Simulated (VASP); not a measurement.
A run of VASP 6.6.1 is set up as follows.

The input INCAR:

```
SYSTEM = Cu
ALGO     = Fast           ! electronic algorithm
EDIFF    = 1E-6           ! SCF threshold, eV
ENCUT    = 520            ! plane-wave cutoff, eV
GGA      = PE             ! functional
ISIF     = 2              ! what is computed and relaxed
ISMEAR   = 0              ! smearing method
LASPH    = .TRUE.         ! aspherical terms in the spheres
LCHARG   = .TRUE.         ! write CHGCAR
LELF     = .TRUE.         ! ELF
LREAL    = .FALSE.        ! projectors in reciprocal space
LVHAR    = .TRUE.       
LWAVE    = .FALSE.        ! write WAVECAR
NBANDS   = 18             ! bands
NELM     = 60             ! most SCF steps
PREC     = Accurate       ! precision mode
SIGMA    = 0.15           ! smearing width, eV
```

File KPOINTS:

```
k-points
0
G
  18 18 18
  0 0 0
```

POSCAR

```
Cu
1.0
    1.3748918369     -4.4742834924      0.0000000000
    1.3748918369      4.4742834924      0.0000000000
    0.0000000000      0.0000000000      2.5142119659
Cu
2
Direct
    0.1340351705      0.8659648295      0.2500000000
    0.8659648295      0.1340351705      0.7500000000
```

Potentials or basis: VASP PAW PBE potentials, release 64 (Cu).

Launch:

```sh
$ cat potpaw_PBE.64/Cu/POTCAR > POTCAR
$ mpirun -np 1 vasp_std > vasp.out
```

Question: What does it give for the pressure?

Answer: -13.9 GPa.

Question: What does it give for the band gap on the k mesh?

Answer: Zero (bands 11 and 12 overlap by 5.21 eV).

Forces in eV/Å, atoms in the order of the input:
```
Cu   0.000 -0.171  0.000
Cu   0.000  0.171  0.000
```

Caveat: the cell differs from its parent crystal (normal strain along x +0.1100, normal strain along y +0.1100); the stress differs along the axes, from -17 to -8 GPa.

Cost: the PBE single point behind this (2 atoms in its input) took 4.9 min on one MPI rank of Intel Xeon 6975P-C (Granite Rapids). The host was shared with other jobs.
